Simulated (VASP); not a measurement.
Wanted: the native input for a VASP 6.6.1 run.

```yaml
Task: single point
Functional: r2SCAN
Potentials_or_basis: VASP PAW PBE potentials, release 64 (B, N)
Cutoff: 660 eV
k_mesh: 8 × 8 × 8
Occupations: gaussian, width 0.1 eV
Spin: no spin polarisation
Dipole_correction: no
Further_INCAR_settings: ALGO = Normal; EDIFF = 1e-06; NBANDS = 11
```

Crystal: BN.

```
CELL_PARAMETERS angstrom
0.00000 1.80500 1.80500
1.80500 0.00000 1.80500
1.80500 1.80500 0.00000
ATOMIC_POSITIONS crystal
B 0.00000 0.00000 0.00000
N 0.25000 0.25000 0.25000
```

The input as run:

POSCAR

```
BN
1.0
    0.0000000000      1.8050000000      1.8050000000
    1.8050000000      0.0000000000      1.8050000000
    1.8050000000      1.8050000000      0.0000000000
B N
1 1
Direct
    0.0000000000      0.0000000000      0.0000000000
    0.2500000000      0.2500000000      0.2500000000
```

INCAR.step1

```
SYSTEM = BN
PREC = Accurate
ENCUT = 660
ISMEAR = 0
SIGMA = 0.1
LREAL = .False.
LASPH = .True.
NELM = 120
NBANDS = 11
GGA = PE
ALGO = Normal
EDIFF = 1E-5
LWAVE = .True.
LCHARG = .False.
GGA_COMPAT = .False.
```

INCAR.step2

```
SYSTEM = BN
PREC = Accurate
ENCUT = 660
EDIFF = 1E-6
ISMEAR = 0
SIGMA = 0.1
LREAL = .False.
LASPH = .True.
NELM = 120
ALGO = Normal
ISIF = 2
LWAVE = .False.
LCHARG = .True.
METAGGA = R2SCAN
LMIXTAU = .True.
LELF = .True.
LVHAR = .True.
NBANDS = 11
ISTART = 1
GGA_COMPAT = .False.
```

KPOINTS

```
Automatic mesh
0
Gamma
  8 8 8
  0 0 0
```

Potentials or basis: VASP PAW PBE potentials, release 64 (B, N).

Command:

```bash
$ cat potpaw_PBE.64/B/POTCAR potpaw_PBE.64/N/POTCAR > POTCAR
$ cp INCAR.step1 INCAR
$ mpirun -np 1 vasp_std > vasp.out
$ cp INCAR.step2 INCAR
$ mpirun -np 1 vasp_std > vasp.out
```

It gave:

- Pressure: 1.1 GPa
- Band gap on the k mesh: 4.98 eV (least direct gap 9.55 eV)

Caveat: the PAW data sets were made with another functional, which shifts forces and pressure a little.

It took 22 s on 1 thread of Intel Xeon 8481C, with other jobs on the host, peak memory 0.14 GiB.
